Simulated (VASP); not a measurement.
A run of VASP 6.6.1 is set up as follows.

INCAR

```
  PREC = Accurate
  ENCUT = 500
  EDIFF = 1E-6
  ISMEAR = 0
  SIGMA = 0.02
  LREAL = F
  LASPH = T
  NELM = 120
  ALGO = Normal
  ISIF = 2
  LWAVE = F
  LCHARG = T
  GGA = PE
  LELF = T
  LVHAR = T
  NBANDS = 16
  GGA_COMPAT = F
```

Contents of KPOINTS:

```
Automatic mesh
0
Gamma
  10 10 10
```

The input POSCAR:

```
CdTe
1.0
    0.0000000000      3.3096311549      3.3096311549
    3.3096311549      0.0000000000      3.3096311549
    3.3096311549      3.3096311549      0.0000000000
Cd Te
1 1
Direct
    0.0000000000      0.0000000000      0.0000000000
    0.7500000000      0.7500000000      0.7500000000
```

Potentials or basis: VASP PAW PBE potentials, release 64 (Cd, Te).

Run with:

```console
$ cat potpaw_PBE.64/Cd/POTCAR potpaw_PBE.64/Te/POTCAR > POTCAR
$ mpirun -np 1 vasp_std > vasp.out
```

Question: Estimate the band gap on the k mesh.

Answer: 0.58 eV.

Question: Predict the pressure.

Answer: 0.1 GPa.

Caveat: semilocal functionals underestimate gaps, and a narrow one can read as zero; spin-orbit coupling is left out, which moves the levels of the heavy elements.

Cost: the PBE single point behind this (2 atoms in its input) took 34 s of wall time on one MPI rank of Intel Xeon 8481C. The host was shared with other jobs, which can slow a run.
